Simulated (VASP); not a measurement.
Write the native input for VASP 6.6.1 that does the following.

| Property | Result |
| --- | --- |
| Task | relaxation of cell and atoms |
| Functional | LDA |
| Potentials or basis | VASP PAW LDA potentials, release 64 (Si) |
| Cutoff | 600 eV |
| k mesh | 10 × 10 × 10 |
| Occupations | gaussian, width 0.03 eV |
| Spin | no spin polarisation |
| Dipole correction | no |
| Further INCAR settings | ALGO = Normal; EDIFF = 1e-06; IBRION = 2; EDIFFG = -0.01; NSW = 100; ISIF = 3 |

The structure of Si lies in POSCAR:

```
Si
1.0
   -3.1416135728      3.3782669467      1.6212825900
    3.2188352156     -3.3660463054      1.7337275272
    3.5911397374      3.8155724700     -1.6001421581
Si
4
Direct
    0.1761181346      0.1759250009      0.3543061714
    0.8226526506      0.8208351912      0.6432864380
    0.1782819934      0.8218369695      0.0008962133
    0.8229472214      0.1814028384      0.0015111772
```

One way to write it, as run:

INCAR

```
PREC = Accurate
ENCUT = 600
EDIFF = 1E-6
ISMEAR = 0
SIGMA = 0.03
LREAL = False
LASPH = True
NELM = 80
ALGO = Normal
ISIF = 3
LWAVE = False
LCHARG = False
GGA = CA
IBRION = 2
NSW = 100
EDIFFG = -0.01
KPAR = 4
```

KPOINTS

```
regular mesh
0
Gamma
  10 10 10
```

Potentials or basis: VASP PAW LDA potentials, release 64 (Si).

Run with:

```console
$ cat potpaw_LDA.64/Si/POTCAR > POTCAR
$ mpirun -np 4 vasp_std > vasp.out
```

Results of the run:

```yaml
Relaxed_volume: 20.81 Å³/atom
Relaxed_cell: a = 5.047 Å, b = 5.046 Å, c = 5.046 Å, α = 98.24°, β = 98.20°, γ = 135.58°
Space_group_after_relaxing_to_0.1_Å: I4/mmm (No. 139)
Energy_gained_by_relaxing: 345.1 meV/atom
Ionic_steps: 18
Pressure_after_relaxing: 0.0 GPa
Largest_force_after_relaxing: 0.006 eV/Å
Band_gap_on_the_k_mesh: 0.20 eV (least direct gap 0.27 eV)
```

Run time: 37 min on 4 MPI ranks on Oxide Virtual Turin-like Processor (shared host), peak memory 0.57 GiB a rank.
